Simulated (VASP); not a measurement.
# AlP in VASP: a series of runs

The runs below take AlP through relaxation of the atoms, with PBE+D3(BJ).

All numbers are computed with VASP 6.6.1; they aren't measurements. Logs are shortened: lines on timing, memory, paths and dates and some standing lists are left out, and cuts for length are marked.

### 1 The cell of the first run

The cell holds a slab with vacuum, 4 atoms: a = 3.926 Å, b = 3.926 Å, c = 17.518 Å, α = 90.00°, β = 90.00°, γ = 120.00°.

### 2 Relaxation of the atoms, PBE+D3(BJ) (layers slid over each other)

INCAR

```
  PREC = Accurate
  ENCUT = 450
  EDIFF = 1E-7
  ISMEAR = 0
  SIGMA = 0.05
  LREAL = F
  LASPH = T
  NELM = 120
  ALGO = Normal
  ISIF = 2
  LWAVE = F
  LCHARG = F
  LDIPOL = T
  IDIPOL = 3
  DIPOL = 0.5 0.5 0.358
  GGA = PE
  IVDW = 12
  IBRION = 2
  NSW = 40
  EDIFFG = -0.003
  GGA_COMPAT = F
  NELMIN = 4
  NELMDL = -8
```

KPOINTS

```
Automatic mesh
0
Gamma
  9 9 1
```

POSCAR

```
AlP
1.0
    3.9263056458      0.0000000000      0.0000000000
   -1.9631528229      3.4002804323      0.0000000000
    0.0000000000      0.0000000000     17.5175017991
Al P
2 2
Selective dynamics
Direct
    0.3333333333      0.6666666667      0.2855224234  F F T
    0.6666666667      1.3333333333      0.4298644362  F F T
    0.6666666667      0.3333333333      0.2568859448  F F F
    0.3333333333      1.6666666667      0.4585256053  F F T
```

Potentials or basis: VASP PAW PBE potentials, release 64 (Al, P).

Launch:

```console
cat potpaw_PBE.64/Al/POTCAR potpaw_PBE.64/P/POTCAR > POTCAR
mpirun -np 1 vasp_std > vasp.out
```

OUTCAR:

```text
PREC = Accurate
   ENCUT = 450
   EDIFF = 1E-7
   ISMEAR = 0
   LREAL = F
   LASPH = T
   NELM = 120
   ISIF = 2
   GGA = PE
   IVDW = 12
   IBRION = 2
   NSW = 40
   EDIFFG = -0.003
   NELMIN = 4
   NELMDL = -8
 IVDW          = 12

 ion  position               nearest neighbor table
   1  0.333  0.667  0.286-   3 2.32   3 2.32   3 2.32   4 3.03
   2  0.667  0.333  0.430-   4 2.32   4 2.32   4 2.32   3 3.03
   3  0.667  0.333  0.257-   1 2.32   1 2.32   1 2.32   2 3.03
   4  0.333  0.667  0.459-   2 2.32   2 2.32   2 2.32   1 3.03

  LATTYP: Found a hexagonal cell.
 ALAT       =     3.9263056458
 C/A-ratio  =     4.4615736469

  Lattice vectors:

 A1 = (   3.9263056458,   0.0000000000,   0.0000000000)
 A2 = (  -1.9631528229,   3.4002804323,   0.0000000000)
 A3 = (   0.0000000000,   0.0000000000,  17.5175017991)

Analysis of symmetry for initial positions (statically):
=====================================================================
 Subroutine PRICEL returns:
 Original cell was already a primitive cell.

 Routine SETGRP: Setting up the symmetry group for a
 hexagonal supercell.

 Subroutine GETGRP returns: Found  6 space group operations
 (whereof  6 operations were pure point group operations)
 out of a pool of 24 trial point group operations.

The static configuration has the point symmetry C_3v.

Analysis of symmetry for dynamics (positions and initial velocities):
=====================================================================
 Subroutine PRICEL returns:
 Original cell was already a primitive cell.

 Routine SETGRP: Setting up the symmetry group for a
 hexagonal supercell.

 Subroutine GETGRP returns: Found  6 space group operations
 (whereof  6 operations were pure point group operations)
 out of a pool of 24 trial point group operations.

The dynamic configuration has the point symmetry C_3v.

Analysis of constrained symmetry for selective dynamics:
=====================================================================
 Subroutine PRICEL returns:
 Original cell was already a primitive cell.

 Routine SETGRP: Setting up the symmetry group for a
 hexagonal supercell.

 Subroutine GETGRP returns: Found  6 space group operations
 (whereof  6 operations were pure point group operations)
 out of a pool of 24 trial point group operations.

The constrained configuration has the point symmetry C_3v.

 Subroutine INISYM returns: Found  6 space group operations
 (whereof  6 operations are pure point group operations),
 and found     1 'primitive' translations

----------------------------------------------------------------------------------------

                                     Primitive cell

  volume of cell :     233.8681

  direct lattice vectors                    reciprocal lattice vectors
     3.926305646  0.000000000  0.000000000     0.254692347  0.147046695  0.000000000
    -1.963152823  3.400280432  0.000000000     0.000000000  0.294093390  0.000000000
     0.000000000  0.000000000 17.517501799     0.000000000  0.000000000  0.057085766

  length of vectors
     3.926305646  3.926305646 17.517501799     0.294093390  0.294093390  0.057085766

  position of ions in fractional coordinates (direct lattice)
     0.333333333  0.666666667  0.285522423
     0.666666667  0.333333333  0.429864436
     0.666666667  0.333333333  0.256885945
     0.333333333  0.666666667  0.458525605

  ion indices of the primitive-cell ions
   primitive index   ion index
                 1           1
                 2           2
                 3           3
                 4           4

----------------------------------------------------------------------------------------

 KPOINTS: Automatic mesh

Automatic generation of k-mesh.
 Grid dimensions read from file:
[... 34 lines left out ...]
   k-points           NKPTS =     12   k-points in BZ     NKDIM =     12   number of bands    NBANDS=     12
   number of dos      NEDOS =    301   number of ions     NIONS =      4
   total plane-waves  NPLWV =  98784
   dimension x,y,z NGX =    28 NGY =   28 NGZ =  126
   dimension x,y,z NGXF=    56 NGYF=   56 NGZF=  252
   ions per type =               2   2
   NGX,Y,Z   is equivalent  to a cutoff of  11.86, 11.86, 11.96 a.u.
   NGXF,Y,Z  is equivalent  to a cutoff of  23.71, 23.71, 23.92 a.u.
 SYSTEM =  unknown system
   PREC   = accura    normal or accurate (medium, high low for compatibility)
   ISTART =      0    job   : 0-new  1-cont  2-samecut
   ICHARG =      2    charge: 1-file 2-atom 10-const
   ISPIN  =      1    spin polarized calculation?
   LNONCOLLINEAR =      F non collinear calculations
   LSORBIT =      F    spin-orbit coupling
   LASPH  =      T    aspherical Exc in radial PAW
   ENCUT  =  450.0 eV  33.07 Ry    5.75 a.u.   6.79  6.79 30.30*2*pi/ulx,y,z
   NELM   =    120;   NELMIN=  4; NELMDL= -8     # of ELM steps
   EDIFF  = 0.1E-06   stopping-criterion for ELM
   LREAL  =      F    real-space projection
   EDIFFG = -.3E-02   stopping-criterion for IOM
   NSW    =     40    number of steps for IOM
   IBRION =      2    ionic relax: 0-MD 1-quasi-New 2-CG
   NFREE  =      1    steps in history (QN), initial steepest desc. (CG)
   ISIF   =      2    stress and relaxation
   ISYM   =      2    0-nonsym 1-usesym 2-fastsym
   POTIM  = 0.5000    time-step for ionic-motion
   TEBEG  =    0.0;   TEEND  =   0.0 temperature during run
   PSTRESS=    0.0 pullay stress
   NELECT =      16.0000    total number of electrons
   NUPDOWN=      -1.0000    fix difference up-down
   EMIN   =  10.00;   EMAX   =-10.00  energy-range for DOS
   EFERMI =   0.00;   METHOD = LEGACY
   ISMEAR =     0;   SIGMA  =   0.05  broadening in eV -4-tet -1-fermi 0-gaus
   EFERMI_NEDOS =   21; number of points for ismear=-14 and -15
   IALGO  =     38    algorithm
   IMIX   =      4    mixing-type and parameters
     AMIX     =   0.40;   BMIX     =  1.00
     AMIX_MAG =   1.60;   BMIX_MAG =  1.00
  volume/ion in A,a.u.               =      58.47       394.55
  Fermi-wavevector in a.u.,A,eV,Ry     =   0.669563  1.265290  6.099682  0.448314
  Thomas-Fermi vector in A             =   1.744815
   LORBIT       =      0    0 simple, 1 ext, 2 COOP (PROOUT), +10 PAW based schemes
   GGA     = PE    functional components
   LHFCALC =     F    Hartree Fock is set to
   AEXX    =    0.0000 exact exchange contribution
   IVDW    =    12    specifies the selected vdW correction
   LEPSILON=     F    determine dielectric tensor
   LRPA    =     F    only Hartree local field effects (RPA)
 conjugate gradient relaxation of ions
 non-spin polarized calculation
 Gauss-broadening in eV      SIGMA  =   0.05
  energy-cutoff  :      450.00
  volume of cell :      233.87
 maximum number of plane-waves:      5091
 NGX is ok and might be reduce to    28
   NGX = 13   NGY = 13   NGZ = 61

--------------------------------------- Ionic step        1  -------------------------------------------

 number of electron      15.9999998 magnetization

 Free energy of the ion-electron system (eV)
  ---------------------------------------------------
  ext. energy  EPLUGINS =         0.00000000
  ---------------------------------------------------
  free energy    TOTEN  =       -19.49195730 eV

  energy without entropy =      -19.49195730  energy(sigma->0) =      -19.49195730

------------------------ aborting loop because EDIFF is reached ----------------------------------------

 Edisp (eV)   -0.80400

 E8    (eV) :    -0.3484
[... 111 lines left out ...]
  FREE ENERGIE OF THE ION-ELECTRON SYSTEM (eV)
  ---------------------------------------------------
  free  energy   TOTEN  =       -20.5697676549 eV

  energy  without entropy=      -20.5697676549  energy(sigma->0) =      -20.56976765

 vacuum level on the upper side and lower side of the slab       (xc-potential included)        -0.028         0.012

[... ionic steps 4 to 12 ...]

--------------------------------------- Ionic step       13  -------------------------------------------

 number of electron      15.9999998 magnetization

------------------------ aborting loop because EDIFF is reached ----------------------------------------
[... 31 lines left out ...]
  FREE ENERGIE OF THE ION-ELECTRON SYSTEM (eV)
  ---------------------------------------------------
  free  energy   TOTEN  =       -20.8264632323 eV

  energy  without entropy=      -20.8264632323  energy(sigma->0) =      -20.82646323

 dipolmoment           0.000000      0.000000     -0.000005 electrons x Angstroem

--------------------------------------- Ionic step       14  -------------------------------------------

 number of electron      15.9999998 magnetization

------------------------ aborting loop because EDIFF is reached ----------------------------------------
[... 37 lines left out ...]
--------------------------------------- Ionic step       15  -------------------------------------------

 number of electron      15.9999998 magnetization

 dipolmoment           0.000000      0.000000      0.000120 electrons x Angstroem

 Free energy of the ion-electron system (eV)
  ---------------------------------------------------
  ext. energy  EPLUGINS =         0.00000000
  ---------------------------------------------------
  free energy    TOTEN  =       -19.96043813 eV

  energy without entropy =      -19.96043813  energy(sigma->0) =      -19.96043813

 E-fermi :  -2.1503     XC(G=0):  -3.8101

 val. band max:       -2.3828899923   @ k =   0.0000   0.0000   0.0000
 cond. band min:      -0.6863395404   @ k =   0.4444  -0.0000   0.0000
 fundamental gap:      1.6965504518
 Fermi energy:        -2.1502510167

 k-point     1 :       0.0000    0.0000    0.0000
  band No.  band energies     occupation
      1     -13.7193      2.00000
      2     -12.1174      2.00000
      3      -6.1630      2.00000
      4      -3.4143      2.00000
      5      -3.4143      2.00000
      6      -2.8273      2.00000
      7      -2.3829      2.00000
      8      -2.3829      2.00000
      9      -0.0933      0.00000
     10       1.2022      0.00000
     11       1.8826      0.00000
     12       1.8826      0.00000
[... 153 lines left out ...]
      1     -11.6156      2.00000
      2     -11.6133      2.00000
      3      -7.0961      2.00000
      4      -7.0943      2.00000
      5      -6.3940      2.00000
      6      -4.7007      2.00000
      7      -3.4264      2.00000
      8      -3.4255      2.00000
      9       1.3207      0.00000
     10       2.2795      0.00000
     11       2.2812      0.00000
     12       3.8687      0.00000

------------------------ aborting loop because EDIFF is reached ----------------------------------------

 vacuum level on the upper side and lower side of the slab       (xc-potential included)        -0.079        -0.051

 Edisp (eV)   -0.86609

 E8    (eV) :    -0.3782

  FORCE on cell =-STRESS in cart. coord.  units (eV):
  Direction    XX          YY          ZZ          XY          YZ          ZX
  --------------------------------------------------------------------------------------
  -------------------------------------------------------------------------------------
  Total      -0.81336    -0.81336    -0.00460    -0.00000     0.00000     0.00000
  in kB      -5.57212    -5.57212    -0.03155    -0.00000     0.00000     0.00000
  external pressure =       -3.73 kB  Pullay stress =        0.00 kB
[... 19 lines left out ...]
  FREE ENERGIE OF THE ION-ELECTRON SYSTEM (eV)
  ---------------------------------------------------
  free  energy   TOTEN  =       -20.8265302807 eV

  energy  without entropy=      -20.8265302807  energy(sigma->0) =      -20.82653028

 reached required accuracy - stopping structural energy minimisation

 vacuum level on the upper side and lower side of the slab         3.517         3.528
```

Wall time 8.5 min (1 thread of Oxide Virtual Turin-like, shared host); peak memory 0.28 GiB.

Results:

- Free energy: -20.8265 eV
- Energy gained by relaxing: 132.6 meV/atom
- Ionic steps: 15
- Band gap on the k mesh: 1.70 eV (least direct gap 2.28 eV)
- Dispersion energy per atom: -0.217 eV

The path:
| step | energy change (eV) | largest force on free atoms (eV/Å) | pressure (GPa) |
| --- | --- | --- | --- |
| 1 | 0.0000 | 0.8270 | -1.26 |
| 2 | -0.0727 | 0.8390 | -1.34 |
| 3 | -0.2738 | 0.8055 | -1.50 |
| 4 | -0.3842 | 1.2904 | -1.13 |
| 5 | -0.4135 | 0.5871 | -1.45 |
| 6 | -0.4204 | 0.5161 | -1.39 |
| 7 | -0.4712 | 0.3731 | -1.24 |
| 8 | -0.4836 | 0.5330 | -1.09 |
| 9 | -0.5224 | 0.2138 | -0.58 |
| 10 | -0.5270 | 0.2012 | -0.32 |
| 11 | -0.5301 | 0.0689 | -0.40 |
| 12 | -0.5304 | 0.0544 | -0.39 |
| 13 | -0.5305 | 0.0277 | -0.36 |
| 14 | -0.5306 | 0.0033 | -0.37 |
| 15 | -0.5306 | 0.0025 | -0.37 |

Final structure:
```cif
data_structure
_symmetry_space_group_name_H-M 'P 1'
_symmetry_Int_Tables_number 1
_cell_length_a 3.9263
_cell_length_b 3.9263
_cell_length_c 17.5175
_cell_angle_alpha 90.000
_cell_angle_beta 90.000
_cell_angle_gamma 120.000
_cell_volume 233.87
loop_
_atom_site_label
_atom_site_type_symbol
_atom_site_fract_x
_atom_site_fract_y
_atom_site_fract_z
_atom_site_occupancy
Al1 Al 0.33333 0.66667 0.29481 1
Al2 Al 0.66667 0.33333 0.40060 1
P1 P 0.66667 0.33333 0.25689 1
P2 P 0.33333 0.66667 0.43856 1
```

Levels at points of the mesh, in eV from the valence-band top:
```csv
k point,band 4,band 5,band 6,band 7,band 8,band 9,band 10,band 11,band 12
"(0.00, 0.00, 0.00)",-1.03,-1.03,-0.44,0.00,0.00,2.29,3.59,4.27,4.27
```

Caveat: the cell differs from its parent crystal (layers slid over each other).

### 3 Relaxation of the atoms, PBE+D3(BJ) (layers slid over each other)

INCAR

```
ALGO = Normal ; DIPOL = 0.5 0.5 0.358
EDIFF = 1E-7 ; EDIFFG = -0.003
ENCUT = 450 ; GGA = PE
GGA_COMPAT = F ; IBRION = 2
IDIPOL = 3 ; ISIF = 2
ISMEAR = 0 ; IVDW = 12
LASPH = T ; LCHARG = F
LDIPOL = T ; LREAL = F
LWAVE = F ; NELM = 120
NELMDL = -8 ; NELMIN = 4
NSW = 40 ; PREC = Accurate
SIGMA = 0.05
```

KPOINTS

```
k-points
0
Gamma
  9 9 1
```

POSCAR

```
AlP
1.0
    3.9263056458      0.0000000000      0.0000000000
   -1.9631528229      3.4002804323      0.0000000000
    0.0000000000      0.0000000000     17.5175017991
Al P
2 2
Selective dynamics
Direct
    0.3333333333      0.6666666667      0.2855224234  F F T
    1.0000000000      1.0000000000      0.4298644362  F F T
    0.6666666667      0.3333333333      0.2568859448  F F F
    0.6666666667      1.3333333333      0.4585256053  F F T
```

Potentials or basis: VASP PAW PBE potentials, release 64 (Al, P).

Launch:

```console
cat potpaw_PBE.64/Al/POTCAR potpaw_PBE.64/P/POTCAR > POTCAR
mpirun -np 1 vasp_std > vasp.out
```

Run time: 14 min. Hardware: 1 thread of Oxide Virtual Turin-like, shared host; peak memory 0.28 GiB.

It converged, with:

```yaml
Free_energy: -19.2823 eV
Energy_gained_by_relaxing: 124.2 meV/atom
Ionic_steps: 21
Band_gap_on_the_k_mesh: 1.74 eV (least direct gap 1.97 eV)
Dispersion_energy_per_atom: -0.165 eV
```

Step by step:
| step | energy change (eV) | largest force on free atoms (eV/Å) | pressure (GPa) |
| --- | --- | --- | --- |
| 1 | 0.0000 | 0.6088 | -0.36 |
| 2 | -0.0449 | 0.5619 | -0.36 |
| 3 | -0.1588 | 0.5851 | -0.40 |
| 4 | -0.3023 | 0.6038 | -0.48 |
| 5 | -0.3921 | 0.6361 | -0.72 |
| 6 | -0.4748 | 0.1579 | -0.38 |
| 7 | -0.4826 | 0.0836 | -0.31 |
| 8 | -0.4864 | 0.0437 | -0.25 |
| 9 | -0.4865 | 0.0409 | -0.25 |
| 10 | -0.4865 | 0.0387 | -0.25 |
| 11 | -0.4870 | 0.0348 | -0.24 |
| 12 | -0.4884 | 0.0248 | -0.22 |
| 13 | -0.4906 | 0.0196 | -0.18 |
| 14 | -0.4934 | 0.0169 | -0.15 |
| 15 | -0.4966 | 0.0153 | -0.24 |
| 16 | -0.4964 | 0.0150 | -0.20 |
| 17 | -0.4967 | 0.0136 | -0.22 |
| 18 | -0.4967 | 0.0138 | -0.23 |
| 19 | -0.4969 | 0.0062 | -0.25 |
| 20 | -0.4969 | 0.0049 | -0.25 |
| 21 | -0.4970 | 0.0024 | -0.24 |

Final structure:
```cif
data_structure
_symmetry_space_group_name_H-M 'P 1'
_symmetry_Int_Tables_number 1
_cell_length_a 3.9263
_cell_length_b 3.9263
_cell_length_c 17.5175
_cell_angle_alpha 90.000
_cell_angle_beta 90.000
_cell_angle_gamma 120.000
_cell_volume 233.87
loop_
_atom_site_label
_atom_site_type_symbol
_atom_site_fract_x
_atom_site_fract_y
_atom_site_fract_z
_atom_site_occupancy
Al1 Al 0.33333 0.66667 0.26600 1
Al2 Al 0.00000 0.00000 0.49864 1
P1 P 0.66667 0.33333 0.25689 1
P2 P 0.66667 0.33333 0.50809 1
```

Levels at points of the mesh, in eV from the valence-band top:
| k point | band 6 | band 7 | band 8 | band 9 | band 10 | band 11 |
| --- | --- | --- | --- | --- | --- | --- |
| (0.00, 0.00, 0.00) | -1.20 | -1.15 | -1.15 | 1.88 | 2.43 | 4.24 |

Caveat: the cell differs from its parent crystal (layers slid over each other).
